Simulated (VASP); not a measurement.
# CdAgC4N4 (P-43m) in VASP: single point with PBE

Aim: the single point of CdAgC4N4 with PBE.

Everything below comes from runs of VASP 6.6.1. Logs are shortened: lines on timing, memory, paths and dates and some standing lists are left out, and cuts for length are marked.

## (1) The cell of the first run

The structure is cubic, space group P-43m (No. 215). The conventional cell has a = 6.110 Å, b = 6.110 Å, c = 6.110 Å, α = 90.00°, β = 90.00°, γ = 90.00°. Cd (site symmetry -43m) has 4 C at 2.00 Å within 2.7 Å. Within 2.8 Å of Ag (site symmetry -43m) lie 4 N at 2.12 Å. Within 1.6 Å of C (site symmetry 3m) lie 1 N at 1.17 Å. Within 1.6 Å of N (site symmetry 3m) lie 1 C at 1.17 Å.

## (2) Single point, PBE

INCAR reads:

```
SYSTEM = CdAgC4N4
PREC = Accurate
ENCUT = 600
EDIFF = 1E-6
ISMEAR = 0
SIGMA = 0.1
LREAL = .FALSE.
LASPH = .TRUE.
NELM = 120
ALGO = Normal
ISIF = 2
LWAVE = .FALSE.
LCHARG = .FALSE.
GGA = PE
NBANDS = 40
GGA_COMPAT = .FALSE.
```

KPOINTS reads:

```
regular mesh
0
G
  4 4 4
  0 0 0
```

POSCAR reads:

```
CdAgC4N4
1.0
    6.1095205500      0.0000000000      0.0000000000
    0.0000000000      6.1095205500      0.0000000000
    0.0000000000      0.0000000000      6.1095205500
Cd Ag C N
1 1 4 4
Direct
    0.0000000000      0.0000000000      0.0000000000
    0.5000000000      0.5000000000      0.5000000000
    0.1890946900      0.1890946900      0.1890946900
    0.1890946900      0.8109053100      0.8109053100
    0.8109053100      0.1890946900      0.8109053100
    0.8109053100      0.8109053100      0.1890946900
    0.2996598000      0.2996598000      0.2996598000
    0.2996598000      0.7003402000      0.7003402000
    0.7003402000      0.2996598000      0.7003402000
    0.7003402000      0.7003402000      0.2996598000
```

Potentials or basis: VASP PAW PBE potentials, release 64 (Cd, Ag, C, N).

Command:

```bash
> cat potpaw_PBE.64/Cd/POTCAR potpaw_PBE.64/Ag/POTCAR potpaw_PBE.64/C/POTCAR potpaw_PBE.64/N/POTCAR > POTCAR
> mpirun -np 1 vasp_std > vasp.out
```

OUTCAR:

```text
SYSTEM = CdAgC4N4
   PREC = Accurate
   ENCUT = 600
   EDIFF = 1E-6
   ISMEAR = 0
   LREAL = .FALSE.
   LASPH = .TRUE.
   NELM = 120
   ISIF = 2
   GGA = PE

 ion  position               nearest neighbor table
   1  0.000  0.000  0.000-   3 2.00   4 2.00   5 2.00   6 2.00
   2  0.500  0.500  0.500-   7 2.12   8 2.12   9 2.12  10 2.12
   3  0.189  0.189  0.189-   7 1.17   1 2.00
   4  0.189  0.811  0.811-   8 1.17   1 2.00
   5  0.811  0.189  0.811-   9 1.17   1 2.00
   6  0.811  0.811  0.189-  10 1.17   1 2.00
   7  0.300  0.300  0.300-   3 1.17   2 2.12
   8  0.300  0.700  0.700-   4 1.17   2 2.12
   9  0.700  0.300  0.700-   5 1.17   2 2.12
  10  0.700  0.700  0.300-   6 1.17   2 2.12

  LATTYP: Found a simple cubic cell.
 ALAT       =     6.1095205500

  Lattice vectors:

 A1 = (   6.1095205500,   0.0000000000,   0.0000000000)
 A2 = (   0.0000000000,   6.1095205500,   0.0000000000)
 A3 = (   0.0000000000,   0.0000000000,   6.1095205500)

Analysis of symmetry for initial positions (statically):
=====================================================================
 Subroutine PRICEL returns:
 Original cell was already a primitive cell.

 Routine SETGRP: Setting up the symmetry group for a
 simple cubic supercell.

 Subroutine GETGRP returns: Found 24 space group operations
 (whereof 24 operations were pure point group operations)
 out of a pool of 48 trial point group operations.

The static configuration has the point symmetry T_d .

Analysis of symmetry for dynamics (positions and initial velocities):
=====================================================================
 Subroutine PRICEL returns:
 Original cell was already a primitive cell.

 Routine SETGRP: Setting up the symmetry group for a
 simple cubic supercell.

 Subroutine GETGRP returns: Found 24 space group operations
 (whereof 24 operations were pure point group operations)
 out of a pool of 48 trial point group operations.

The dynamic configuration has the point symmetry T_d .

 Subroutine INISYM returns: Found 24 space group operations
 (whereof 24 operations are pure point group operations),
 and found     1 'primitive' translations

----------------------------------------------------------------------------------------

                                     Primitive cell

  volume of cell :     228.0454

  direct lattice vectors                    reciprocal lattice vectors
     6.109520550  0.000000000  0.000000000     0.163678965  0.000000000  0.000000000
     0.000000000  6.109520550  0.000000000     0.000000000  0.163678965  0.000000000
     0.000000000  0.000000000  6.109520550     0.000000000  0.000000000  0.163678965

  length of vectors
     6.109520550  6.109520550  6.109520550     0.163678965  0.163678965  0.163678965

  position of ions in fractional coordinates (direct lattice)
     0.000000000  0.000000000  0.000000000
     0.500000000  0.500000000  0.500000000
     0.189094690  0.189094690  0.189094690
     0.189094690  0.810905310  0.810905310
     0.810905310  0.189094690  0.810905310
     0.810905310  0.810905310  0.189094690
     0.299659800  0.299659800  0.299659800
     0.299659800  0.700340200  0.700340200
     0.700340200  0.299659800  0.700340200
     0.700340200  0.700340200  0.299659800

  ion indices of the primitive-cell ions
   primitive index   ion index
                 1           1
                 2           2
                 3           3
                 4           4
                 5           5
                 6           6
                 7           7
                 8           8
                 9           9
                10          10

----------------------------------------------------------------------------------------

 KPOINTS: regular mesh

Automatic generation of k-mesh.
 Grid dimensions read from file:
 generate k-points for:    4    4    4

 Generating k-lattice:

  Cartesian coordinates                     Fractional coordinates (reciprocal lattice)
     0.040919741  0.000000000  0.000000000     0.250000000  0.000000000  0.000000000
     0.000000000  0.040919741  0.000000000     0.000000000  0.250000000  0.000000000
     0.000000000  0.000000000  0.040919741     0.000000000  0.000000000  0.250000000

  Length of vectors
     0.040919741  0.040919741  0.040919741

  Shift w.r.t. Gamma in fractional coordinates (k-lattice)
     0.000000000  0.000000000  0.000000000

 Subroutine IBZKPT returns following result:
 ===========================================

 Found     10 irreducible k-points:

 Following reciprocal coordinates:
            Coordinates               Weight
  0.000000  0.000000  0.000000      1.000000
  0.250000  0.000000  0.000000      6.000000
  0.500000  0.000000  0.000000      3.000000
  0.250000  0.250000  0.000000     12.000000
  0.500000  0.250000  0.000000     12.000000
  0.500000  0.500000  0.000000      3.000000
  0.250000  0.250000  0.250000      8.000000
  0.500000  0.250000  0.250000     12.000000
  0.500000  0.500000  0.250000      6.000000
  0.500000  0.500000  0.500000      1.000000
   k-points           NKPTS =     10   k-points in BZ     NKDIM =     10   number of bands    NBANDS=     40
   number of dos      NEDOS =    301   number of ions     NIONS =     10
   total plane-waves  NPLWV = 125000
   dimension x,y,z NGX =    50 NGY =   50 NGZ =   50
   dimension x,y,z NGXF=   100 NGYF=  100 NGZF=  100
   ions per type =               1   1   4   4
   NGX,Y,Z   is equivalent  to a cutoff of  13.61, 13.61, 13.61 a.u.
   NGXF,Y,Z  is equivalent  to a cutoff of  27.21, 27.21, 27.21 a.u.
 SYSTEM =  CdAgC4N4
   PREC   = accura    normal or accurate (medium, high low for compatibility)
   ISTART =      0    job   : 0-new  1-cont  2-samecut
   ICHARG =      2    charge: 1-file 2-atom 10-const
   ISPIN  =      1    spin polarized calculation?
   LNONCOLLINEAR =      F non collinear calculations
   LSORBIT =      F    spin-orbit coupling
   LASPH  =      T    aspherical Exc in radial PAW
   ENCUT  =  600.0 eV  44.10 Ry    6.64 a.u.  12.20 12.20 12.20*2*pi/ulx,y,z
   NELM   =    120;   NELMIN=  2; NELMDL= -5     # of ELM steps
   EDIFF  = 0.1E-05   stopping-criterion for ELM
   LREAL  =      F    real-space projection
   EDIFFG = 0.1E-04   stopping-criterion for IOM
   NSW    =      0    number of steps for IOM
   IBRION =     -1    ionic relax: 0-MD 1-quasi-New 2-CG
   NFREE  =      0    steps in history (QN), initial steepest desc. (CG)
   ISIF   =      2    stress and relaxation
   ISYM   =      2    0-nonsym 1-usesym 2-fastsym
   POTIM  = 0.5000    time-step for ionic-motion
   TEBEG  =    0.0;   TEEND  =   0.0 temperature during run
   PSTRESS=    0.0 pullay stress
   NELECT =      59.0000    total number of electrons
   NUPDOWN=      -1.0000    fix difference up-down
   EMIN   =  10.00;   EMAX   =-10.00  energy-range for DOS
   EFERMI =   0.00;   METHOD = LEGACY
   ISMEAR =     0;   SIGMA  =   0.10  broadening in eV -4-tet -1-fermi 0-gaus
   EFERMI_NEDOS =   21; number of points for ismear=-14 and -15
   IALGO  =     38    algorithm
   IMIX   =      4    mixing-type and parameters
     AMIX     =   0.40;   BMIX     =  1.00
     AMIX_MAG =   1.60;   BMIX_MAG =  1.00
  volume/ion in A,a.u.               =      22.80       153.89
  Fermi-wavevector in a.u.,A,eV,Ry     =   1.043162  1.971290 14.805679  1.088187
  Thomas-Fermi vector in A             =   2.177859
   LORBIT       =      0    0 simple, 1 ext, 2 COOP (PROOUT), +10 PAW based schemes
   GGA     = PE    functional components
   LHFCALC =     F    Hartree Fock is set to
   AEXX    =    0.0000 exact exchange contribution
   IVDW    =     0    specifies the selected vdW correction
   LEPSILON=     F    determine dielectric tensor
   LRPA    =     F    only Hartree local field effects (RPA)
 non-spin polarized calculation
 Gauss-broadening in eV      SIGMA  =   0.10
  energy-cutoff  :      600.00
  volume of cell :      228.05
 maximum number of plane-waves:      7664
 NGX is ok and might be reduce to    50

 number of electron      59.0000000 magnetization

 Free energy of the ion-electron system (eV)
  ---------------------------------------------------
  ext. energy  EPLUGINS =         0.00000000
  ---------------------------------------------------
  free energy    TOTEN  =       -65.69891361 eV

  energy without entropy =      -65.64220275  energy(sigma->0) =      -65.67055818

 E-fermi :  -2.8465     XC(G=0):  -6.9553

 val. band max:       -2.8674431618   @ k =   0.2500   0.2500   0.0000
 cond. band min:      -2.8344528829   @ k =   0.5000   0.5000   0.0000
 fundamental gap:      0.0329902788
 Fermi energy:        -2.8465362400

 k-point     1 :       0.0000    0.0000    0.0000
  band No.  band energies     occupation
      1     -18.9179      2.00000
      2     -18.8406      2.00000
      3     -18.8406      2.00000
      4     -18.8406      2.00000
      5     -10.7265      2.00000
      6     -10.7265      2.00000
[... 32 lines left out ...]
     39       3.9448      0.00000
     40       6.0620      0.00000

 k-point     2 :       0.2500    0.0000    0.0000
  band No.  band energies     occupation
      1     -18.9072      2.00000
      2     -18.8514      2.00000
      3     -18.8406      2.00000
      4     -18.8406      2.00000
      5     -10.7351      2.00000
      6     -10.7263      2.00000
[... 333 lines left out ...]
     39       4.9026      0.00000
     40       5.7842      0.00000

 k-point    10 :       0.5000    0.5000    0.5000
  band No.  band energies     occupation
      1     -18.8825      2.00000
      2     -18.8518      2.00000
      3     -18.8518      2.00000
      4     -18.8518      2.00000
      5     -10.7254      2.00000
      6     -10.7254      2.00000
[... 32 lines left out ...]
     39       4.8737      0.00000
     40       5.7225      0.00000

------------------------ aborting loop because EDIFF is reached ----------------------------------------

  FORCE on cell =-STRESS in cart. coord.  units (eV):
  Direction    XX          YY          ZZ          XY          YZ          ZX
  --------------------------------------------------------------------------------------
  -------------------------------------------------------------------------------------
  Total        8.4521626      8.4521626      8.4521626      0.0000000      0.0000000     -0.0000000
  in kB       59.3823028     59.3823028     59.3823028      0.0000000      0.0000000     -0.0000000
  external PRESSURE =      59.3823028 kB  Pullay stress =       0.0000000 kB

 VOLUME and BASIS-vectors are now :
 -----------------------------------------------------------------------------
  energy-cutoff  :      600.00
  volume of cell :      228.05
      direct lattice vectors                 reciprocal lattice vectors
     6.109520550  0.000000000  0.000000000     0.163678965  0.000000000  0.000000000
     0.000000000  6.109520550  0.000000000     0.000000000  0.163678965  0.000000000
     0.000000000  0.000000000  6.109520550     0.000000000  0.000000000  0.163678965

 POSITION                                       TOTAL-FORCE (eV/Angst)
 -----------------------------------------------------------------------------------
      0.00000      0.00000      0.00000         0.000000     -0.000000     -0.000000
      3.05476      3.05476      3.05476         0.000000     -0.000000     -0.000000
      1.15528      1.15528      1.15528         1.582723      1.582723      1.582723
      1.15528      4.95424      4.95424         1.582723     -1.582723     -1.582723
      4.95424      1.15528      4.95424        -1.582723      1.582723     -1.582723
      4.95424      4.95424      1.15528        -1.582723     -1.582723      1.582723
      1.83078      1.83078      1.83078        -0.189599     -0.189599     -0.189599
      1.83078      4.27874      4.27874        -0.189599      0.189599      0.189599
      4.27874      1.83078      4.27874         0.189599     -0.189599      0.189599
      4.27874      4.27874      1.83078         0.189599      0.189599     -0.189599
 -----------------------------------------------------------------------------------
    total drift:                                0.000000      0.000000      0.000000

  FREE ENERGIE OF THE ION-ELECTRON SYSTEM (eV)
  ---------------------------------------------------
  free  energy   TOTEN  =       -65.6989136149 eV

  energy  without entropy=      -65.6422027451  energy(sigma->0) =      -65.67055818
```

It took 2.6 min on 1 thread of Intel Xeon 8481C, shared host; peak memory 0.41 GiB.

Results:

```
Free energy            : -65.6989 eV
Pressure               : 5.9 GPa
Largest force          : 2.741 eV/Å
Band gap on the k mesh : zero (an odd number of electrons rules out a gap without spin polarisation)
```

Forces on the atoms (eV/Å):
```
Cd   0.000  0.000  0.000
Ag   0.000  0.000  0.000
C    1.583  1.583  1.583
C    1.583 -1.583 -1.583
C   -1.583  1.583 -1.583
C   -1.583 -1.583  1.583
N   -0.190 -0.190 -0.190
N   -0.190  0.190  0.190
N    0.190 -0.190  0.190
N    0.190  0.190 -0.190
```

Caveat: the cell stands under pressure; an odd number of electrons without spin polarisation forces a metal; a magnetic or distorted state may lie lower.

The gap in the log of VASP goes by the Fermi energy; the results here count the filled bands.